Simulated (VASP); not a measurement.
# Ir (Fm-3m) in VASP: notebook

Runs on Ir. Level: PBE. Tasks: single point.

All numbers are computed with VASP 6.6.1; they aren't measurements. Logs are shortened: lines on timing, memory, paths and dates and some standing lists are left out, and cuts for length are marked.

### Step 1. The cell of the first run

The structure is cubic, space group Fm-3m (No. 225). Conventional cell: a = 3.870 Å, b = 3.870 Å, c = 3.870 Å, α = 90.00°, β = 90.00°, γ = 90.00°. Ir (site symmetry m-3m) has 12 Ir at 2.74 Å within 3.6 Å.

### Step 2. Single point, PBE

INCAR

```
SYSTEM = Ir
ALGO     = Normal         ! electronic algorithm
EDIFF    = 1E-6           ! SCF threshold, eV
ENCUT    = 500            ! plane-wave cutoff, eV
GGA      = PE             ! functional
GGA_COMPAT= .FALSE.      
ISIF     = 2              ! what is computed and relaxed
ISMEAR   = 0              ! smearing method
LASPH    = .TRUE.         ! aspherical terms in the spheres
LCHARG   = .FALSE.        ! write CHGCAR
LREAL    = .FALSE.        ! projectors in reciprocal space
LWAVE    = .FALSE.        ! write WAVECAR
NBANDS   = 10             ! bands
NELM     = 120            ! most SCF steps
PREC     = Accurate       ! precision mode
SIGMA    = 0.1            ! smearing width, eV
```

KPOINTS

```
k-points
0
G
  18 18 18
  0 0 0
```

POSCAR

```
Ir
1.0
    0.0000000000      1.9350639501      1.9350639501
    1.9350639501      0.0000000000      1.9350639501
    1.9350639501      1.9350639501      0.0000000000
Ir
1
Direct
    0.0000000000      0.0000000000      0.0000000000
```

Potentials or basis: VASP PAW PBE potentials, release 64 (Ir).

Command:

```sh
> cat potpaw_PBE.64/Ir/POTCAR > POTCAR
> mpirun -np 1 vasp_std > vasp.out
```

OUTCAR:

```text
SYSTEM = Ir
   EDIFF = 1E-6
   ENCUT = 500
   GGA = PE
   ISIF = 2
   ISMEAR = 0
   LASPH = .TRUE.
   LREAL = .FALSE.
   NELM = 120
   PREC = Accurate

 ion  position               nearest neighbor table
   1  0.000  0.000  0.000-

  LATTYP: Found a face centered cubic cell.
 ALAT       =     3.8701279002

  Lattice vectors:

 A1 = (   0.0000000000,   1.9350639501,   1.9350639501)
 A2 = (   1.9350639501,   0.0000000000,   1.9350639501)
 A3 = (   1.9350639501,   1.9350639501,   0.0000000000)

Analysis of symmetry for initial positions (statically):
=====================================================================
 Subroutine PRICEL returns:
 Original cell was already a primitive cell.

 Routine SETGRP: Setting up the symmetry group for a
 face centered cubic supercell.

 Subroutine GETGRP returns: Found 48 space group operations
 (whereof 48 operations were pure point group operations)
 out of a pool of 48 trial point group operations.

The static configuration has the point symmetry O_h .

Analysis of symmetry for dynamics (positions and initial velocities):
=====================================================================
 Subroutine PRICEL returns:
 Original cell was already a primitive cell.

 Routine SETGRP: Setting up the symmetry group for a
 face centered cubic supercell.

 Subroutine GETGRP returns: Found 48 space group operations
 (whereof 48 operations were pure point group operations)
 out of a pool of 48 trial point group operations.

The dynamic configuration has the point symmetry O_h .

 Subroutine INISYM returns: Found 48 space group operations
 (whereof 48 operations are pure point group operations),
 and found     1 'primitive' translations

----------------------------------------------------------------------------------------

                                     Primitive cell

  volume of cell :      14.4916

  direct lattice vectors                    reciprocal lattice vectors
     0.000000000  1.935063950  1.935063950    -0.258389393  0.258389393  0.258389393
     1.935063950  0.000000000  1.935063950     0.258389393 -0.258389393  0.258389393
     1.935063950  1.935063950  0.000000000     0.258389393  0.258389393 -0.258389393

  length of vectors
     2.736593682  2.736593682  2.736593682     0.447543557  0.447543557  0.447543557

  position of ions in fractional coordinates (direct lattice)
     0.000000000  0.000000000  0.000000000

  ion indices of the primitive-cell ions
   primitive index   ion index
                 1           1

----------------------------------------------------------------------------------------

 KPOINTS: k-points

Automatic generation of k-mesh.
 Grid dimensions read from file:
 generate k-points for:   18   18   18

 Generating k-lattice:

  Cartesian coordinates                     Fractional coordinates (reciprocal lattice)
    -0.014354966  0.014354966  0.014354966     0.055555556  0.000000000  0.000000000
     0.014354966 -0.014354966  0.014354966     0.000000000  0.055555556  0.000000000
     0.014354966  0.014354966 -0.014354966     0.000000000  0.000000000  0.055555556

  Length of vectors
     0.024863531  0.024863531  0.024863531

  Shift w.r.t. Gamma in fractional coordinates (k-lattice)
     0.000000000  0.000000000  0.000000000

 Subroutine IBZKPT returns following result:
 ===========================================

 Found    195 irreducible k-points:

 Following reciprocal coordinates:
            Coordinates               Weight
  0.000000  0.000000  0.000000      1.000000
  0.055556  0.000000  0.000000      8.000000
  0.111111  0.000000  0.000000      8.000000
  0.166667  0.000000  0.000000      8.000000
  0.222222  0.000000  0.000000      8.000000
  0.277778  0.000000  0.000000      8.000000
[... 16 lines left out ...]
 -0.277778  0.055556  0.000000     24.000000
 -0.222222  0.055556  0.000000     24.000000
 [... further k-points ...]
   k-points           NKPTS =    195   k-points in BZ     NKDIM =    195   number of bands    NBANDS=     10
   number of dos      NEDOS =    301   number of ions     NIONS =      1
   total plane-waves  NPLWV =   8000
   dimension x,y,z NGX =    20 NGY =   20 NGZ =   20
   dimension x,y,z NGXF=    40 NGYF=   40 NGZF=   40
   ions per type =               1
   NGX,Y,Z   is equivalent  to a cutoff of  12.15, 12.15, 12.15 a.u.
   NGXF,Y,Z  is equivalent  to a cutoff of  24.30, 24.30, 24.30 a.u.
 SYSTEM =  Ir
   PREC   = accura    normal or accurate (medium, high low for compatibility)
   ISTART =      0    job   : 0-new  1-cont  2-samecut
   ICHARG =      2    charge: 1-file 2-atom 10-const
   ISPIN  =      1    spin polarized calculation?
   LNONCOLLINEAR =      F non collinear calculations
   LSORBIT =      F    spin-orbit coupling
   LASPH  =      T    aspherical Exc in radial PAW
   ENCUT  =  500.0 eV  36.75 Ry    6.06 a.u.   4.99  4.99  4.99*2*pi/ulx,y,z
   NELM   =    120;   NELMIN=  2; NELMDL= -5     # of ELM steps
   EDIFF  = 0.1E-05   stopping-criterion for ELM
   LREAL  =      F    real-space projection
   EDIFFG = 0.1E-04   stopping-criterion for IOM
   NSW    =      0    number of steps for IOM
   IBRION =     -1    ionic relax: 0-MD 1-quasi-New 2-CG
   NFREE  =      0    steps in history (QN), initial steepest desc. (CG)
   ISIF   =      2    stress and relaxation
   ISYM   =      2    0-nonsym 1-usesym 2-fastsym
   POTIM  = 0.5000    time-step for ionic-motion
   TEBEG  =    0.0;   TEEND  =   0.0 temperature during run
   PSTRESS=    0.0 pullay stress
   NELECT =       9.0000    total number of electrons
   NUPDOWN=      -1.0000    fix difference up-down
   EMIN   =  10.00;   EMAX   =-10.00  energy-range for DOS
   EFERMI =   0.00;   METHOD = LEGACY
   ISMEAR =     0;   SIGMA  =   0.10  broadening in eV -4-tet -1-fermi 0-gaus
   EFERMI_NEDOS =   21; number of points for ismear=-14 and -15
   IALGO  =     38    algorithm
   IMIX   =      4    mixing-type and parameters
     AMIX     =   0.40;   BMIX     =  1.00
     AMIX_MAG =   1.60;   BMIX_MAG =  1.00
  volume/ion in A,a.u.               =      14.49        97.79
  Fermi-wavevector in a.u.,A,eV,Ry     =   1.396745  2.639465 26.543546  1.950896
  Thomas-Fermi vector in A             =   2.520069
   LORBIT       =      0    0 simple, 1 ext, 2 COOP (PROOUT), +10 PAW based schemes
   GGA     = PE    functional components
   LHFCALC =     F    Hartree Fock is set to
   AEXX    =    0.0000 exact exchange contribution
   IVDW    =     0    specifies the selected vdW correction
   LEPSILON=     F    determine dielectric tensor
   LRPA    =     F    only Hartree local field effects (RPA)
 non-spin polarized calculation
 Gauss-broadening in eV      SIGMA  =   0.10
  energy-cutoff  :      500.00
  volume of cell :       14.49
 maximum number of plane-waves:       380
   NGX =  9   NGY =  9   NGZ =  9

 number of electron       9.0000000 magnetization

 Free energy of the ion-electron system (eV)
  ---------------------------------------------------
  ext. energy  EPLUGINS =         0.00000000
  ---------------------------------------------------
  free energy    TOTEN  =        -8.85360181 eV

  energy without entropy =       -8.84824431  energy(sigma->0) =       -8.85092306

 E-fermi :  10.0241     XC(G=0): -13.8452

 val. band max:       10.0213508404   @ k =   0.5000   0.2222   0.1111
 cond. band min:      10.0285685360   @ k =   0.3333   0.1111   0.0556
 fundamental gap:      0.0072176956
 Fermi energy:        10.0241154639

 k-point     1 :       0.0000    0.0000    0.0000
  band No.  band energies     occupation
      1      -0.8685      2.00000
      2       6.2480      2.00000
      3       6.2480      2.00000
      4       6.2480      2.00000
      5       8.8355      2.00000
      6       8.8355      2.00000
      7      24.3640      0.00000
      8      29.8074      0.00000
      9      29.8074      0.00000
     10      29.8074      0.00000

 k-point     2 :       0.0556    0.0000    0.0000
  band No.  band energies     occupation
      1      -0.7344      2.00000
      2       6.1771      2.00000
      3       6.3061      2.00000
      4       6.3061      2.00000
      5       8.7984      2.00000
      6       8.7984      2.00000
      7      24.5936      0.00000
      8      29.0693      0.00000
      9      30.0255      0.00000
     10      30.0255      0.00000

 k-point     3 :       0.1111    0.0000    0.0000
  band No.  band energies     occupation
      1      -0.3454      2.00000
      2       5.9948      2.00000
      3       6.4581      2.00000
      4       6.4581      2.00000
      5       8.7177      2.00000
      6       8.7177      2.00000
      7      25.2239      0.00000
      8      27.6189      0.00000
      9      30.6592      0.00000
     10      30.6592      0.00000

 k-point     4 :       0.1667    0.0000    0.0000
  band No.  band energies     occupation
      1       0.2524      2.00000
      2       5.7874      2.00000
      3       6.6287      2.00000
      4       6.6287      2.00000
      5       8.6882      2.00000
      6       8.6882      2.00000
      7      25.8999      0.00000
      8      26.2192      0.00000
      9      31.6462      0.00000
     10      31.6462      0.00000
[... 222 lines left out ...]
 k-point    22 :      -0.3333    0.0556    0.0000
  band No.  band energies     occupation
      1       2.1750      2.00000
      2       6.3400      2.00000
      3       6.4755      2.00000
      4       6.7375      2.00000
      5       9.6307      2.00000
      6      10.4968      0.00000
      7      20.5125      0.00000
      8      25.2859      0.00000
      9      30.4386      0.00000
     10      32.4944      0.00000

 k-point    23 :      -0.2778    0.0556    0.0000
  band No.  band energies     occupation
      1       1.8792      2.00000
      2       5.9296      2.00000
      3       6.5476      2.00000
      4       6.6511      2.00000
      5       9.0311      2.00000
      6       9.9094      1.89520
      7      22.3675      0.00000
      8      26.2151      0.00000
      9      31.4472      0.00000
     10      33.5903      0.00000

 k-point    24 :      -0.2222    0.0556    0.0000
  band No.  band energies     occupation
      1       1.3043      2.00000
      2       5.6030      2.00000
      3       6.6896      2.00000
      4       6.7787      2.00000
      5       8.5641      2.00000
      6       9.3890      2.00000
      7      24.0500      0.00000
      8      26.8240      0.00000
      9      31.7844      0.00000
     10      33.0222      0.00000

 [... further k-points ...]
[... 5 lines left out ...]
  --------------------------------------------------------------------------------------
  -------------------------------------------------------------------------------------
  Total        0.0537809      0.0537809      0.0537809      0.0000000      0.0000000      0.0000000
  in kB        5.9459652      5.9459652      5.9459652      0.0000000      0.0000000      0.0000000
  external PRESSURE =       5.9459652 kB  Pullay stress =       0.0000000 kB

 VOLUME and BASIS-vectors are now :
 -----------------------------------------------------------------------------
  energy-cutoff  :      500.00
  volume of cell :       14.49
      direct lattice vectors                 reciprocal lattice vectors
     0.000000000  1.935063950  1.935063950    -0.258389393  0.258389393  0.258389393
     1.935063950  0.000000000  1.935063950     0.258389393 -0.258389393  0.258389393
     1.935063950  1.935063950  0.000000000     0.258389393  0.258389393 -0.258389393

 POSITION                                       TOTAL-FORCE (eV/Angst)
 -----------------------------------------------------------------------------------
      0.00000      0.00000      0.00000         0.000000      0.000000     -0.000000
 -----------------------------------------------------------------------------------
    total drift:                                0.000000      0.000000      0.000000

  FREE ENERGIE OF THE ION-ELECTRON SYSTEM (eV)
  ---------------------------------------------------
  free  energy   TOTEN  =        -8.8536018116 eV

  energy  without entropy=       -8.8482443107  energy(sigma->0) =       -8.85092306
```

Wall time 17 s (1 thread of AMD EPYC 7R13, shared host); peak memory 0.15 GiB.

What came out:

- Free energy: -8.8536 eV
- Pressure: 0.6 GPa
- Band gap on the k mesh: zero (an odd number of electrons rules out a gap without spin polarisation)

Caveat: spin-orbit coupling is left out, which moves the levels of the heavy elements.

(Continued in part 2 of 2.)

The gap in the log of VASP goes by the Fermi energy; the results here count the filled bands.